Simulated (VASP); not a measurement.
**CoPtO2: single point with revPBE+D3(BJ)**

The system is CoPtO2.

```xyz
4
Lattice="1.4114 0.8149 5.9456 -1.4114 0.8149 5.9456 0.0000 -1.6298 5.9456" Properties=species:S:1:pos:R:3 pbc="T T T"
Pt    0.0000    0.0000    0.0000
Co    0.0000    0.0000    8.9185
O     0.0000    0.0000    1.9962
O     0.0000    0.0000   15.8407
```

```json
{
 "Program": "VASP 6.6.1",
 "Task": "single point",
 "Functional": "revPBE",
 "Dispersion": "D3(BJ)",
 "Potentials or basis": "VASP PAW PBE potentials, release 64 (Pt, Co, O)",
 "Cutoff": "520 eV",
 "k mesh": "11 × 11 × 11",
 "Occupations": "fermi-dirac, width 0.05 eV",
 "Spin": "collinear spin, ferromagnetic start",
 "Starting moments": "[0.0, 2.0, 0.0, 0.0] μB"
}
```

| Quantity | Value |
| --- | --- |
| Pressure | 0.1 GPa |
| Largest force | 0.007 eV/Å |
| Net moment | 0.00 μB per cell |
| Valence electrons inside the program's atomic spheres | Pt 9.25; Co 8.45; O 5.02 |
| Dispersion energy per atom | -0.617 eV |

Forces on the atoms (eV/Å):
```
Pt   0.000  0.000  0.000
Co   0.000  0.000  0.000
O    0.000  0.000 -0.007
O    0.000  0.000  0.007
```

Stress tensor (GPa, compression positive):
```
-0.15  0.00  0.00
 0.00 -0.15  0.00
 0.00  0.00  0.49
```

Levels at points of the mesh, in eV from the Fermi level:
Spin up:
| k point | band 12 | band 13 | band 14 | band 15 | band 16 | band 17 | band 18 | band 19 | band 20 | band 21 |
| --- | --- | --- | --- | --- | --- | --- | --- | --- | --- | --- |
| (0.00, 0.00, 0.00) | -2.02 | -2.02 | -1.67 | -1.67 | -1.63 | 1.79 | 1.79 | 2.77 | 5.57 | 9.01 |
Spin down:
```tsv
k point	band 13	band 14	band 15	band 16	band 17	band 18	band 19	band 20
(0.00, 0.00, 0.00)	-2.02	-1.67	-1.67	-1.63	1.79	1.79	2.77	5.57
```

It took 46 min on 1 thread of AMD EPYC 7R43 64-Core Processor (Zen 3), on a shared host, peak memory 0.57 GiB.

Caveat: the moments typed at the start vanished in this run; the PAW data sets were made with another functional, which shifts forces and pressure a little; spin-orbit coupling is left out, which moves the levels of the heavy elements; semilocal functionals often make such compounds metallic where correlation or magnetic order opens a gap, which also shifts bond lengths. With open d or f shells a metallic result of revPBE can be an artefact of self-interaction; +U or a hybrid may open a gap.
